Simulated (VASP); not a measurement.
**Sc2GaAs3: single point with PBE**

The system is Sc2GaAs3.

```
Sc Ga As
1.0
     3.84951    0.00000    0.00000
     0.00000    1.94254    7.49139
     0.00000   -1.94254    7.49139
Sc Ga As
2 1 3
Direct
  0.00000 0.09866 0.09866
  0.50000 0.89608 0.89608
  0.00000 0.74987 0.74987
  0.50000 0.24750 0.24750
  0.00000 0.43379 0.43379
  0.50000 0.57388 0.57388
```

The cell was generated, and may not be a known phase.

```
Program                : VASP 6.6.1
Task                   : single point
Functional             : PBE
Potentials or basis    : VASP PAW PBE potentials, release 64 (Sc_sv, Ga_d, As)
Cutoff                 : 500 eV
k mesh                 : 4 × 4 × 4
Occupations            : gaussian, width 0.1 eV
Spin                   : no spin polarisation
Dipole correction      : no
Further INCAR settings : ALGO = Normal; EDIFF = 1e-06; NBANDS = 34
```

```json
{
  "Pressure": "0.2 GPa",
  "Largest force": "0.045 eV/Å",
  "Band gap on the k mesh": "zero (bands 25 and 26 overlap by 0.35 eV)"
}
```

Forces on the atoms (eV/Å):
```
Sc   0.000  0.000  0.028
Sc   0.000  0.000 -0.006
Ga   0.000  0.000  0.024
As   0.000  0.000 -0.045
As   0.000  0.000 -0.019
As   0.000  0.000  0.018
```

Stress tensor (GPa, compression positive):
```
0.21 0.00 0.00
0.00 0.44 0.00
0.00 0.00 0.06
```

Levels at points of the mesh, in eV from the Fermi level:
```tsv
k point	band 23	band 24	band 25	band 26	band 27	band 28
(0.00, 0.00, 0.00)	-2.18	-1.20	0.24	0.38	0.41	1.33
(0.50, 0.00, 0.00)	-1.14	-0.52	-0.44	0.82	1.18	1.26
(0.00, 0.50, 0.00)	-1.66	-0.51	0.16	0.36	0.83	0.98
(0.50, 0.50, 0.00)	-3.46	-2.31	-1.28	0.73	1.17	1.90
(0.00, 0.50, 0.50)	-1.53	-1.01	-0.03	0.28	0.72	0.95
(0.50, 0.50, 0.50)	-2.35	-0.74	-0.08	0.62	0.74	2.02
```

Run time: 2.2 min on 1 thread of Intel(R) Xeon(R) Processor (Emerald Rapids) (shared host), peak memory 0.32 GiB.

Caveat: the k points lie up to 0.42 Å⁻¹ apart; semilocal functionals underestimate gaps, and a narrow one can read as zero.
